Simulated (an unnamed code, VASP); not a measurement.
# PtS2 in VASP and in the unnamed code

INCAR

```
PREC = Accurate
ENCUT = 520
EDIFF = 1E-7
ISMEAR = 0
SIGMA = 0.05
LREAL = F
LASPH = T
NELM = 60
ALGO = Normal
ISIF = 2
LWAVE = F
LCHARG = T
LDIPOL = T
IDIPOL = 3
DIPOL = 0.5 0.5 0.395
GGA = PE
IVDW = 12
LELF = T
LVHAR = T
LVACPOTAV = T
NBANDS = 31
```

File KPOINTS:

```
Automatic mesh
0
Gamma
  9 9 1
```

File POSCAR:

```
PtS2
1.0
    3.5415278079      0.0000000000      0.0000000000
   -1.7707639039      3.0670530498      0.0000000000
    0.0000000000      0.0000000000     22.4670615492
S Pt
4 2
Direct
    0.6666666667      0.3333333333      0.2002932155
    0.3333333333      0.6666666667      0.3108341854
    0.3333333333      1.1666666667      0.4795255824
    0.6666666667      0.8333333333      0.5900665523
    0.0000000000      0.0000000000      0.2555637004
    1.0000000000      1.5000000000      0.5347960674
```

Input for the unnamed code:

```yaml
crystal:
  lattice:
    - [3.5415278079, 0.0, 0.0]
    - [-1.7707639039, 3.0670530498, 0.0]
    - [0.0, 0.0, 22.4670615492]
  atoms:
    - { symbol: S, position: [0.6666666667, 0.3333333333, 0.2002932155] }
    - { symbol: Pt, position: [0.0, 0.0, 0.2555637004] }
    - { symbol: S, position: [0.3333333333, 0.6666666667, 0.3108341854] }
    - { symbol: S, position: [0.3333333333, 1.1666666667, 0.4795255824] }
    - { symbol: Pt, position: [1.0, 1.5, 0.5347960674] }
    - { symbol: S, position: [0.6666666667, 0.8333333333, 0.5900665523] }
basis:
  ecutwfc: 420
kpoints:
  mp_grid: { grid: [9, 9, 1] }
hamiltonian:
  xc: pbe
  pseudopotentials: { kind: paw, paw: { folder: soft_1 } }
  dispersion: d3bj
scf:
  occupations: { method: gaussian, width: 0.05 }
output:
  forces: true
  eigenvalues: true
efield:
  axis: 3
  dipole_correction: true
  ramp_width: 0.04
```

Alike in both runs: task single point; functional PBE; dispersion D3(BJ); k mesh 9 × 9 × 1; occupations gaussian, width 0.05 eV; no spin polarisation.

|  | VASP | unnamed code |
| --- | --- | --- |
| version | VASP 6.6.1 | unnamed code |
| potentials or method | VASP PAW PBE potentials, release 64 (S, Pt) | scalar-relativistic, plane waves, PAW |
| plane-wave cutoff (eV) | 520 | 420 |
| valence electrons in the cell | 44 | 60 |

The unnamed code gave:

```
gap on the k mesh at the Fermi level (eV) : 1.58
least direct gap on the mesh (eV)         : 1.66
rms of the force components (eV/Å)        : 0.028
```

Task: Which values does VASP return?

Result: gap on the k mesh at the Fermi level (eV): 1.59; least direct gap on the mesh (eV): 1.67; rms of the force components (eV/Å): 0.024.

VASP's potentials hold 44 valence electrons a cell and the unnamed code's 60, so a difference there can come from the potentials and not from the codes.

Neither program's run includes spin-orbit coupling.

Cost of the runs:

- unnamed code: 24 s of wall time on 1 thread of an Arm Neoverse V2, started by `dft run input.yaml --threads 1 --pin off --max-ram 3072MiB --backend cpu --events-out ev --progress --plain --runs-dir out`.

Each time is that of a single run on a shared host, so it is rough. A time includes anything else that the run computed. The unnamed code was a development build. These times show the scale of the cost.
